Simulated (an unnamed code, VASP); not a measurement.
# One calculation of WSe2, two programs

File POSCAR:

```
WSe2
1.0
    3.2996683542      0.0000000000      0.0000000000
   -1.6498341771      2.9038896840      0.0000000000
    0.0000000000      0.0000000000     13.1485345237
W Se
2 4
Direct
    0.6674493705      0.3348987411      0.7500000000
    0.3325506295      0.6651012589      0.2500000000
    0.3350730546      0.6701461093      0.8759590113
    0.6649269454      0.3298538907      0.3759590113
    0.3350730546      0.6701461093      0.6240409887
    0.6649269454      0.3298538907      0.1240409887
```

The input INCAR.step1:

```
ALGO = Normal
EDIFF = 1E-4
ENCUT = 520
GGA = PE
ISMEAR = 0
LASPH = True
LCHARG = False
LREAL = False
LWAVE = True
NBANDS = 35
NELM = 80
PREC = Accurate
SIGMA = 0.01
```

Contents of INCAR.step2:

```
ALGO = Normal
EDIFF = 1E-6
ENCUT = 520
ISIF = 2
ISMEAR = 0
ISTART = 1
LASPH = True
LCHARG = False
LMIXTAU = True
LREAL = False
LWAVE = False
METAGGA = R2SCAN
NBANDS = 35
NELM = 80
PREC = Accurate
SIGMA = 0.01
```

Contents of KPOINTS:

```
k-points
0
Gamma
  12 12 2
```

Input for the unnamed code:

```yaml
crystal:
  lattice:
    - [3.2996683542, 0.0, 0.0]
    - [-1.6498341771, 2.903889684, 0.0]
    - [0.0, 0.0, 13.1485345237]
  atoms:
    - { symbol: W, position: [0.6674493705, 0.3348987411, 0.75] }
    - { symbol: W, position: [0.3325506295, 0.6651012589, 0.25] }
    - { symbol: Se, position: [0.3350730546, 0.6701461093, 0.8759590113] }
    - { symbol: Se, position: [0.6649269454, 0.3298538907, 0.3759590113] }
    - { symbol: Se, position: [0.3350730546, 0.6701461093, 0.6240409887] }
    - { symbol: Se, position: [0.6649269454, 0.3298538907, 0.1240409887] }
kpoints:
  mp_grid: { grid: [12, 12, 2] }
  band_path:
    path:
      - [0.0, 0.0, 0.0]
      - [0.5, 0.0, 0.0]
      - [0.3333333333, 0.3333333333, 0.0]
      - [0.0, 0.0, 0.5]
      - [0.5, 0.0, 0.5]
      - [0.3333333333, 0.3333333333, 0.5]
      - [0.359375, -0.179687, 0.0]
    npoints: 1
hamiltonian:
  xc: r2scan
scf:
  occupations: { method: fixed }
  n_extra_bands: 5
output:
  forces: true
  stress: true
  eigenvalues: true
```

Change from the starting cell: uniaxial_y strain +1.6%.

Alike in both runs: task single point; functional r2SCAN; k mesh 12 × 12 × 2; no spin polarisation.

```csv
,VASP,unnamed code
version,VASP 6.6.1,unnamed code
potentials or method,"VASP PAW PBE potentials, release 64 (W_sv, Se)","plane waves, PAW"
plane-wave cutoff (eV),520,500
occupations,"gaussian, width 0.01 eV",fixed
valence electrons in the cell,52,92
```

```tsv
	VASP	unnamed code	unnamed code less VASP
gap on the k mesh at the Fermi level (eV)	1.14	1.15	+0.005
pressure (GPa)	0.3	0.0	-0.32
traceless stress, the component that is largest in VASP (GPa)	-1.77	-1.76	+0.017
rms of the force components (eV/Å)	0.004	0.016	+0.0118
```

VASP's potentials were made for PBE, not for r2SCAN. Atom by atom the forces differ by 0.020 eV/Å (rms over components). VASP's potentials hold 52 valence electrons a cell and the unnamed code's 92, so a difference there can come from the potentials and not from the codes.

Neither program's run includes spin-orbit coupling.

Time and hardware:

|  | unnamed code | VASP |
| --- | --- | --- |
| wall time | 20 s | not given |
| run on | 4 threads | 1 core |
| processor | Arm Neoverse V2 | Intel Xeon 6975P-C (Granite Rapids) |
| launch command | `dft run input.yaml --threads 4 --pin off --max-ram 5529MiB --backend cpu --events-out ev --progress --plain --runs-dir out` | `mpirun -np 1 vasp_std > vasp.out` |

Each time is that of a single run on a host shared with other jobs, which can slow it. A run may also have computed things that aren't shown. The unnamed code was a development build. These times show the scale of the cost.
